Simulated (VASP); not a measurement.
# Ge15Pt (F-43m) in VASP: a series of runs

Ge15Pt is run at these levels: PBEsol; tasks: single point.

All numbers are computed with VASP 6.6.1; they aren't measurements. Logs are shortened: lines on timing, memory, paths and dates and some standing lists are left out, and cuts for length are marked.

**1. The cell of the first run**

Symmetry: F-43m, No. 216, cubic system. Conventional cell: a = 11.315 Å, b = 11.315 Å, c = 11.315 Å, α = 90.00°, β = 90.00°, γ = 90.00°. Pt (site symmetry -43m) has 4 Ge at 2.40 Å within 3.2 Å. Ge (site symmetry 2mm) has 4 Ge at 2.45 to 2.46 Å within 3.2 Å. Within 3.2 Å of Ge (site symmetry -43m) lie 4 Ge at 2.46 Å. Ge (site symmetry 3m) has 1 Pt at 2.40 Å and 3 Ge at 2.46 Å within 3.2 Å. Within 3.2 Å of Ge (site symmetry 3m) lie 4 Ge at 2.45 to 2.46 Å.

**2. Single point, PBEsol**

INCAR reads:

```
SYSTEM = Ge15Pt
PREC     = Accurate       ! precision mode
ENCUT    = 500            ! plane-wave cutoff, eV
EDIFF    = 1E-6           ! SCF threshold, eV
ISMEAR   = 0              ! smearing method
SIGMA    = 0.05           ! smearing width, eV
LREAL    = .FALSE.        ! projectors in reciprocal space
LASPH    = .TRUE.         ! aspherical terms in the spheres
NELM     = 120            ! most SCF steps
ALGO     = Normal         ! electronic algorithm
ISIF     = 2              ! what is computed and relaxed
LWAVE    = .FALSE.        ! write WAVECAR
LCHARG   = .TRUE.         ! write CHGCAR
GGA      = PS             ! functional
LELF     = .TRUE.         ! ELF
LVHAR    = .TRUE.       
NBANDS   = 124            ! bands
GGA_COMPAT= .FALSE.
```

KPOINTS reads:

```
Automatic mesh
0
G
  3 3 3
  0 0 0
```

POSCAR reads:

```
Ge15Pt
1.0
    0.0000000000      5.6575400000      5.6575400000
    5.6575400000      0.0000000000      5.6575400000
    5.6575400000      5.6575400000      0.0000000000
Pt Ge
1 15
Direct
    1.0000000000      0.0000000000      0.0000000000
    0.0002878560      0.0002878560      0.4997121440
    0.0002878560      0.4997121440      0.0002878560
    0.0002878560      0.4997121440      0.4997121440
    0.4997121440      0.0002878560      0.0002878560
    0.4997121440      0.0002878560      0.4997121440
    0.4997121440      0.4997121440      0.0002878560
    0.5000000000      0.5000000000      0.5000000000
    0.1226655573      0.1226655573      0.1226655573
    0.1226655573      0.1226655573      0.6320033282
    0.1226655573      0.6320033282      0.1226655573
    0.1236602478      0.6254465841      0.6254465841
    0.6320033282      0.1226655573      0.1226655573
    0.6254465841      0.1236602478      0.6254465841
    0.6254465841      0.6254465841      0.1236602478
    0.6254465841      0.6254465841      0.6254465841
```

Potentials or basis: VASP PAW PBE potentials, release 64 (Pt, Ge_d).

On the command line:

```sh
> cat potpaw_PBE.64/Pt/POTCAR potpaw_PBE.64/Ge_d/POTCAR > POTCAR
> mpirun -np 1 vasp_std > vasp.out
```

OUTCAR:

```text
SYSTEM = Ge15Pt
   PREC = Accurate
   ENCUT = 500
   EDIFF = 1E-6
   ISMEAR = 0
   LREAL = .FALSE.
   LASPH = .TRUE.
   NELM = 120
   ISIF = 2
   GGA = PS

 ion  position               nearest neighbor table
   1  0.000  0.000  0.000-  10 2.40  11 2.40  13 2.40   9 2.40
   2  0.000  0.000  0.500-  12 2.45  14 2.45   9 2.46  10 2.46
   3  0.000  0.500  0.000-  12 2.45  15 2.45   9 2.46  11 2.46
   4  0.000  0.500  0.500-  16 2.45  12 2.45  10 2.46  11 2.46
   5  0.500  0.000  0.000-  14 2.45  15 2.45   9 2.46  13 2.46
   6  0.500  0.000  0.500-  16 2.45  14 2.45  10 2.46  13 2.46
[... 8 lines left out ...]
  15  0.625  0.625  0.124-   3 2.45   5 2.45   7 2.45   8 2.46
  16  0.625  0.625  0.625-   4 2.45   6 2.45   7 2.45   8 2.46

  LATTYP: Found a face centered cubic cell.
 ALAT       =    11.3150800000

  Lattice vectors:

 A1 = (   0.0000000000,   5.6575400000,   5.6575400000)
 A2 = (   5.6575400000,   0.0000000000,   5.6575400000)
 A3 = (   5.6575400000,   5.6575400000,   0.0000000000)

Analysis of symmetry for initial positions (statically):
=====================================================================
 Subroutine PRICEL returns:
 Original cell was already a primitive cell.

 Routine SETGRP: Setting up the symmetry group for a
 face centered cubic supercell.

 Subroutine GETGRP returns: Found 24 space group operations
 (whereof 24 operations were pure point group operations)
 out of a pool of 48 trial point group operations.

The static configuration has the point symmetry T_d .

Analysis of symmetry for dynamics (positions and initial velocities):
=====================================================================
 Subroutine PRICEL returns:
 Original cell was already a primitive cell.

 Routine SETGRP: Setting up the symmetry group for a
 face centered cubic supercell.

 Subroutine GETGRP returns: Found 24 space group operations
 (whereof 24 operations were pure point group operations)
 out of a pool of 48 trial point group operations.

The dynamic configuration has the point symmetry T_d .

 Subroutine INISYM returns: Found 24 space group operations
 (whereof 24 operations are pure point group operations),
 and found     1 'primitive' translations

----------------------------------------------------------------------------------------

                                     Primitive cell

  volume of cell :     362.1704

  direct lattice vectors                    reciprocal lattice vectors
     0.000000000  5.657540000  5.657540000    -0.088377634  0.088377634  0.088377634
     5.657540000  0.000000000  5.657540000     0.088377634 -0.088377634  0.088377634
     5.657540000  5.657540000  0.000000000     0.088377634  0.088377634 -0.088377634

  length of vectors
     8.000969798  8.000969798  8.000969798     0.153074553  0.153074553  0.153074553

  position of ions in fractional coordinates (direct lattice)
     0.000000000  0.000000000  0.000000000
     0.000287856  0.000287856  0.499712144
     0.000287856  0.499712144  0.000287856
     0.000287856  0.499712144  0.499712144
     0.499712144  0.000287856  0.000287856
     0.499712144  0.000287856  0.499712144
[... 8 lines left out ...]
     0.625446584  0.625446584  0.123660248
     0.625446584  0.625446584  0.625446584

  ion indices of the primitive-cell ions
   primitive index   ion index
                 1           1
                 2           2
                 3           3
                 4           4
                 5           5
                 6           6
[... 8 lines left out ...]
                15          15
                16          16

----------------------------------------------------------------------------------------

 KPOINTS: Automatic mesh

Automatic generation of k-mesh.
 Grid dimensions read from file:
 generate k-points for:    3    3    3

 Generating k-lattice:

  Cartesian coordinates                     Fractional coordinates (reciprocal lattice)
    -0.029459211  0.029459211  0.029459211     0.333333333  0.000000000  0.000000000
     0.029459211 -0.029459211  0.029459211     0.000000000  0.333333333  0.000000000
     0.029459211  0.029459211 -0.029459211     0.000000000  0.000000000  0.333333333

  Length of vectors
     0.051024851  0.051024851  0.051024851

  Shift w.r.t. Gamma in fractional coordinates (k-lattice)
     0.000000000  0.000000000  0.000000000

 Subroutine IBZKPT returns following result:
 ===========================================

 Found      4 irreducible k-points:

 Following reciprocal coordinates:
            Coordinates               Weight
  0.000000  0.000000  0.000000      1.000000
  0.333333  0.000000  0.000000      8.000000
  0.333333  0.333333  0.000000      6.000000
 -0.333333  0.333333  0.000000     12.000000
   k-points           NKPTS =      4   k-points in BZ     NKDIM =      4   number of bands    NBANDS=    124
   number of dos      NEDOS =    301   number of ions     NIONS =     16
   total plane-waves  NPLWV = 216000
   dimension x,y,z NGX =    60 NGY =   60 NGZ =   60
   dimension x,y,z NGXF=   120 NGYF=  120 NGZF=  120
   ions per type =               1  15
   NGX,Y,Z   is equivalent  to a cutoff of  12.47, 12.47, 12.47 a.u.
   NGXF,Y,Z  is equivalent  to a cutoff of  24.93, 24.93, 24.93 a.u.
 SYSTEM =  Ge15Pt
   PREC   = accura    normal or accurate (medium, high low for compatibility)
   ISTART =      0    job   : 0-new  1-cont  2-samecut
   ICHARG =      2    charge: 1-file 2-atom 10-const
   ISPIN  =      1    spin polarized calculation?
   LNONCOLLINEAR =      F non collinear calculations
   LSORBIT =      F    spin-orbit coupling
   LASPH  =      T    aspherical Exc in radial PAW
   ENCUT  =  500.0 eV  36.75 Ry    6.06 a.u.  14.59 14.59 14.59*2*pi/ulx,y,z
   NELM   =    120;   NELMIN=  2; NELMDL= -5     # of ELM steps
   EDIFF  = 0.1E-05   stopping-criterion for ELM
   LREAL  =      F    real-space projection
   EDIFFG = 0.1E-04   stopping-criterion for IOM
   NSW    =      0    number of steps for IOM
   IBRION =     -1    ionic relax: 0-MD 1-quasi-New 2-CG
   NFREE  =      0    steps in history (QN), initial steepest desc. (CG)
   ISIF   =      2    stress and relaxation
   ISYM   =      2    0-nonsym 1-usesym 2-fastsym
   POTIM  = 0.5000    time-step for ionic-motion
   TEBEG  =    0.0;   TEEND  =   0.0 temperature during run
   PSTRESS=    0.0 pullay stress
   NELECT =     220.0000    total number of electrons
   NUPDOWN=      -1.0000    fix difference up-down
   EMIN   =  10.00;   EMAX   =-10.00  energy-range for DOS
   EFERMI =   0.00;   METHOD = LEGACY
   ISMEAR =     0;   SIGMA  =   0.05  broadening in eV -4-tet -1-fermi 0-gaus
   EFERMI_NEDOS =   21; number of points for ismear=-14 and -15
   IALGO  =     38    algorithm
   IMIX   =      4    mixing-type and parameters
     AMIX     =   0.40;   BMIX     =  1.00
     AMIX_MAG =   1.60;   BMIX_MAG =  1.00
  volume/ion in A,a.u.               =      22.64       152.75
  Fermi-wavevector in a.u.,A,eV,Ry     =   1.386473  2.620054 26.154581  1.922307
  Thomas-Fermi vector in A             =   2.510785
   LORBIT       =      0    0 simple, 1 ext, 2 COOP (PROOUT), +10 PAW based schemes
   GGA     = PS    functional components
   LHFCALC =     F    Hartree Fock is set to
   AEXX    =    0.0000 exact exchange contribution
   IVDW    =     0    specifies the selected vdW correction
   LEPSILON=     F    determine dielectric tensor
   LRPA    =     F    only Hartree local field effects (RPA)
 non-spin polarized calculation
 Gauss-broadening in eV      SIGMA  =   0.05
  energy-cutoff  :      500.00
  volume of cell :      362.17
 maximum number of plane-waves:      9257
 NGX is ok and might be reduce to    60

 number of electron     220.0000112 magnetization

 Free energy of the ion-electron system (eV)
  ---------------------------------------------------
  ext. energy  EPLUGINS =         0.00000000
  ---------------------------------------------------
  free energy    TOTEN  =       -80.71235949 eV

  energy without entropy =      -80.69945179  energy(sigma->0) =      -80.70590564

 E-fermi :   4.2931     XC(G=0): -10.1926

 val. band max:        4.1085177511   @ k =   0.3333   0.0000   0.0000
 cond. band min:       4.3145734284   @ k =   0.0000   0.0000   0.0000
 fundamental gap:      0.2060556773
 Fermi energy:         4.2931037316

 k-point     1 :       0.0000    0.0000    0.0000
  band No.  band energies     occupation
      1     -19.9237      2.00000
      2     -19.9237      2.00000
      3     -19.9237      2.00000
      4     -19.8996      2.00000
      5     -19.8996      2.00000
      6     -19.8996      2.00000
[... 114 lines left out ...]
    121       6.6396      0.00000
    122       6.6396      0.00000

 k-point     2 :       0.3333    0.0000    0.0000
  band No.  band energies     occupation
      1     -19.9329      2.00000
      2     -19.9270      2.00000
      3     -19.9270      2.00000
      4     -19.9081      2.00000
      5     -19.9081      2.00000
      6     -19.9016      2.00000
[... 114 lines left out ...]
    121       7.7800      0.00000
    122       7.7800      0.00000

 k-point     3 :       0.3333    0.3333    0.0000
  band No.  band energies     occupation
      1     -19.9323      2.00000
      2     -19.9294      2.00000
      3     -19.9294      2.00000
      4     -19.9120      2.00000
      5     -19.9052      2.00000
      6     -19.9027      2.00000
[... 114 lines left out ...]
    121       7.8496      0.00000
    122       7.8496      0.00000

 k-point     4 :      -0.3333    0.3333    0.0000
  band No.  band energies     occupation
      1     -19.9366      2.00000
      2     -19.9296      2.00000
      3     -19.9295      2.00000
      4     -19.9130      2.00000
      5     -19.9113      2.00000
      6     -19.9034      2.00000
[... 114 lines left out ...]
    121       8.1122      0.00000
    122       8.2257      0.00000
 [bands above 122 left out]

------------------------ aborting loop because EDIFF is reached ----------------------------------------

  FORCE on cell =-STRESS in cart. coord.  units (eV):
  Direction    XX          YY          ZZ          XY          YZ          ZX
  --------------------------------------------------------------------------------------
  -------------------------------------------------------------------------------------
  Total        0.5101313      0.5101313      0.5101313     -0.0000000      0.0000000     -0.0000000
  in kB        2.2567304      2.2567304      2.2567304     -0.0000000      0.0000000     -0.0000000
  external PRESSURE =       2.2567304 kB  Pullay stress =       0.0000000 kB

 VOLUME and BASIS-vectors are now :
 -----------------------------------------------------------------------------
  energy-cutoff  :      500.00
  volume of cell :      362.17
      direct lattice vectors                 reciprocal lattice vectors
     0.000000000  5.657540000  5.657540000    -0.088377634  0.088377634  0.088377634
     5.657540000  0.000000000  5.657540000     0.088377634 -0.088377634  0.088377634
     5.657540000  5.657540000  0.000000000     0.088377634  0.088377634 -0.088377634

 POSITION                                       TOTAL-FORCE (eV/Angst)
 -----------------------------------------------------------------------------------
      0.00000      0.00000      0.00000        -0.000000     -0.000000     -0.000000
      2.82877      2.82877      0.00326        -0.000000     -0.000000     -0.001557
      2.82877      0.00326      2.82877        -0.000000     -0.001557     -0.000000
      5.65428      2.82877      2.82877         0.001557     -0.000000     -0.000000
      0.00326      2.82877      2.82877        -0.001557     -0.000000     -0.000000
      2.82877      5.65428      2.82877        -0.000000      0.001557     -0.000000
[... 8 lines left out ...]
      4.23810      4.23810      7.07698        -0.000119     -0.000119      0.000119
      7.07698      7.07698      7.07698         0.000119      0.000119      0.000119
 -----------------------------------------------------------------------------------
    total drift:                               -0.000004     -0.000004     -0.000003

  FREE ENERGIE OF THE ION-ELECTRON SYSTEM (eV)
  ---------------------------------------------------
  free  energy   TOTEN  =       -80.7123594895 eV

  energy  without entropy=      -80.6994517886  energy(sigma->0) =      -80.70590564
```

Wall time 7.2 min (1 thread of Oxide Virtual Turin-like, shared host); peak memory 0.5 GiB.

Results:

```yaml
Free_energy: -80.7124 eV
Pressure: 0.2 GPa
Largest_force: 0.096 eV/Å
Band_gap_on_the_k_mesh: zero (bands 110 and 111 overlap by 0.64 eV)
```

Forces on the atoms (eV/Å):
```
Pt   0.000  0.000  0.000
Ge   0.000  0.000 -0.002
Ge   0.000 -0.002  0.000
Ge   0.002  0.000  0.000
Ge  -0.002  0.000  0.000
Ge   0.000  0.002  0.000
Ge   0.000  0.000  0.002
Ge   0.000  0.000  0.000
Ge  -0.055 -0.055 -0.055
Ge   0.055  0.055 -0.055
Ge   0.055 -0.055  0.055
Ge   0.000  0.000  0.000
Ge  -0.055  0.055  0.055
Ge   0.000  0.000  0.000
Ge   0.000  0.000  0.000
Ge   0.000  0.000  0.000
```

Caveat: the PAW data sets were made with another functional, which shifts forces and pressure a little; spin-orbit coupling is left out, which moves the levels of the heavy elements.

**3. Single point, PBEsol, collinear spin, zero start**

INCAR reads:

```
ALGO = Normal
EDIFF = 1E-6
ENCUT = 500
GGA = PS
GGA_COMPAT = False
ISIF = 2
ISMEAR = 0
ISPIN = 2
LASPH = True
LCHARG = False
LMAXMIX = 4
LORBIT = 11
LREAL = False
LWAVE = False
MAGMOM = 0 0 0 0 0 0 0 0 0 0 0 0 0 0 0 0
NBANDS = 128
NELM = 200
NUPDOWN = 0.0
PREC = Accurate
SIGMA = 0.05
```

KPOINTS reads:

```
k-points
0
Gamma
  3 3 3
```

POSCAR is that of step 2.

Potentials or basis: VASP PAW PBE potentials, release 64 (Pt, Ge_d).

On the command line:

```sh
> cat potpaw_PBE.64/Pt/POTCAR potpaw_PBE.64/Ge_d/POTCAR > POTCAR
> mpirun -np 1 vasp_std > vasp.out
```

It took 14 min on 1 thread of Oxide Virtual Turin-like, shared host; peak memory 0.75 GiB.

It converged, with:

- Free energy: -80.7124 eV
- Pressure: 0.2 GPa
- Largest force: 0.096 eV/Å
- Net moment: 0.00 μB per cell
- Valence electrons inside the program's atomic spheres: Pt 9.47; Ge 12.40, 12.39, 12.41 (each value once)

Forces in eV/Å, atoms in the order of the input:
```
Pt   0.000  0.000  0.000
Ge   0.000  0.000 -0.002
Ge   0.000 -0.002  0.000
Ge   0.002  0.000  0.000
Ge  -0.002  0.000  0.000
Ge   0.000  0.002  0.000
Ge   0.000  0.000  0.002
Ge   0.000  0.000  0.000
Ge  -0.055 -0.055 -0.055
Ge   0.055  0.055 -0.055
Ge   0.055 -0.055  0.055
Ge   0.000  0.000  0.000
Ge  -0.055  0.055  0.055
Ge   0.000  0.000  0.000
Ge   0.000  0.000  0.000
Ge   0.000  0.000  0.000
```

Caveat: the PAW data sets were made with another functional, which shifts forces and pressure a little; spin-orbit coupling is left out, which moves the levels of the heavy elements; the total moment is fixed, so each spin has its own Fermi level.

The gap in the log of VASP goes by the Fermi energy; the results here count the filled bands.